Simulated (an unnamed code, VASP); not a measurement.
**NbN: VASP beside the unnamed code**

```
Nb N
1.0
     0.00000    2.19500    2.19500
     2.19500    0.00000    2.19500
     2.19500    2.19500    0.00000
Nb N
1 1
Direct
  0.00000 0.00000 0.00000
  0.50000 0.50000 0.50000
```

Alike in both runs: task single point; functional PBEsol; k mesh 8 × 8 × 8; occupations gaussian, width 0.1 eV; no spin polarisation.

|  | VASP | unnamed code |
| --- | --- | --- |
| version | VASP 6.6.1 | unnamed code |
| potentials or method | VASP PAW PBE potentials, release 64 (Nb_sv, N) | scalar-relativistic, plane waves, PAW |
| plane-wave cutoff (eV) | 600 | 420 |
| valence electrons in the cell | 18 | 18 |

```csv
,VASP,unnamed code,unnamed code less VASP
gap on the k mesh at the Fermi level (eV),none,none,-
pressure (GPa),-2.6,-2.0,+0.64
```

VASP's potentials were made for PBE, not for PBEsol, and the unnamed code warns of the same on its side. A gap of «none» marks a metal or a gap that the smearing closes. With one functional, cell and mesh, what is left measures potentials, basis and numerics.

How long it took:

|  | VASP | unnamed code |
| --- | --- | --- |
| wall time | not given | 0.35 s |
| run on | 1 core | 4 threads |
| processor | Intel Xeon 8259CL | Intel Xeon 6975P-C (Granite Rapids) |
| launch command | `mpirun -np 1 vasp_std > vasp.out` | `dft run input.yaml --threads 4 --pin off --max-ram 11264MiB --backend cpu --events-out ev --progress --plain --runs-dir out` |

Each time is that of a single run on a host shared with other jobs, which can slow it. A time includes anything else that the run computed. The unnamed code was a development build.
